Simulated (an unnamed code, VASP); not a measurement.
## One calculation of Si63Mo, two programs

```
CELL_PARAMETERS angstrom
6.65089 6.65089 3.84477
-9.97633 3.32544 1.92239
3.32544 -9.97633 9.61193
ATOMIC_POSITIONS crystal
Mo 0.13105 0.97439 0.96883
Si 0.37983 0.70527 0.70501
Si 0.13367 0.70796 0.20563
Si 0.63285 0.45389 0.45475
Si 0.88771 0.19977 0.20082
Si 0.38033 0.45064 0.95498
Si 0.63103 0.20497 0.70240
Si 0.13265 0.45426 0.45404
Si 0.38590 0.20186 0.20067
Si 0.13311 0.20470 0.70438
Si 0.88236 0.95341 0.45593
Si 0.64124 0.95380 0.95545
Si 0.88257 0.70510 0.70625
Si 0.38337 0.95492 0.45462
Si 0.63370 0.70147 0.20518
Si 0.88626 0.45688 0.95375
Si 0.11984 0.55393 0.04565
Si 0.36517 0.29157 0.79652
Si 0.61660 0.04559 0.54390
Si 0.11866 0.29531 0.29521
Si 0.37696 0.04345 0.04220
Si 0.11632 0.04527 0.54479
Si 0.86553 0.79252 0.29773
Si 0.61305 0.79439 0.79482
Si 0.86596 0.54528 0.54599
Si 0.36709 0.79588 0.29521
Si 0.61198 0.53833 0.04605
Si 0.11524 0.80315 0.80298
Si 0.36448 0.54561 0.54553
Si 0.86401 0.29958 0.79223
Si 0.62069 0.29508 0.29505
Si 0.87477 0.03983 0.04025
Si 0.03903 0.14948 0.95141
Si 0.29108 0.88409 0.70646
Si 0.54347 0.63324 0.45524
Si 0.04280 0.88614 0.20895
Si 0.29854 0.63419 0.95397
Si 0.04454 0.63425 0.45550
Si 0.79923 0.38098 0.20396
Si 0.54007 0.38320 0.70496
Si 0.79566 0.13339 0.45402
Si 0.29587 0.38253 0.20455
Si 0.55472 0.13332 0.95361
Si 0.04591 0.38594 0.70473
Si 0.29420 0.13375 0.45417
Si 0.79153 0.88239 0.70490
Si 0.54691 0.88275 0.20534
Si 0.78521 0.62759 0.95355
Si 0.20274 0.61881 0.79621
Si 0.45332 0.36583 0.54462
Si 0.70940 0.11437 0.29282
Si 0.20204 0.37235 0.04810
Si 0.45710 0.11373 0.79439
Si 0.20831 0.11680 0.29354
Si 0.94690 0.85356 0.04738
Si 0.70314 0.86512 0.54522
Si 0.95665 0.61409 0.29475
Si 0.46309 0.86389 0.04385
Si 0.70146 0.61444 0.79372
Si 0.20498 0.86636 0.54542
Si 0.45426 0.61503 0.29500
Si 0.95545 0.36547 0.54432
Si 0.71063 0.36515 0.04453
Si 0.94834 0.11736 0.78985
```

Alike in both runs: task single point; functional PBE; k mesh 1 × 1 × 1; occupations gaussian, width 0.05 eV; collinear spin.

|  | VASP | unnamed code |
| --- | --- | --- |
| version | VASP 6.6.1 | unnamed code |
| potentials or method | VASP PAW PBE potentials, release 64 (Mo_sv, Si) | scalar-relativistic, plane waves, PAW |
| plane-wave cutoff (eV) | 520 | 420 |
| valence electrons in the cell | 266 | 266 |

|  | VASP | unnamed code | unnamed code less VASP |
| --- | --- | --- | --- |
| gap on the k mesh at the Fermi level (eV) | 0.82 | 0.82 | 0.000 |
| rms of the force components (eV/Å) | 0.008 | 0.008 | +0.0005 |
| net moment per atom (μB) | 0.03 | 0.03 | 0.000 |
| size of the moment on the site where the two differ most (μB) | 1.40 | 1.08 | -0.318 |

Site moments also hang on the region over which each program counts them. Atom by atom the forces differ by 0.002 eV/Å (rms over components). With one functional, cell and mesh, what is left measures potentials, basis and numerics. The unnamed code's warnings: stability check not made.

Time and hardware:

|  | VASP | unnamed code |
| --- | --- | --- |
| wall time | not given | 195 s |
| run on | 1 core | 4 threads |
| processor | AMD EPYC 7R43 (Zen 3) | Intel Xeon 6975P-C (Granite Rapids) |
| launch command | `mpirun -np 1 vasp_gam > vasp.out` | `dft run input.yaml --threads 4 --pin off --max-ram 10240MiB --backend cpu --events-out ev --progress --plain --runs-dir out` |

Each run was timed once on a host shared with other jobs, which can slow it. A run may also have computed things that aren't shown. The unnamed code was a development build. These times show the scale of the cost.
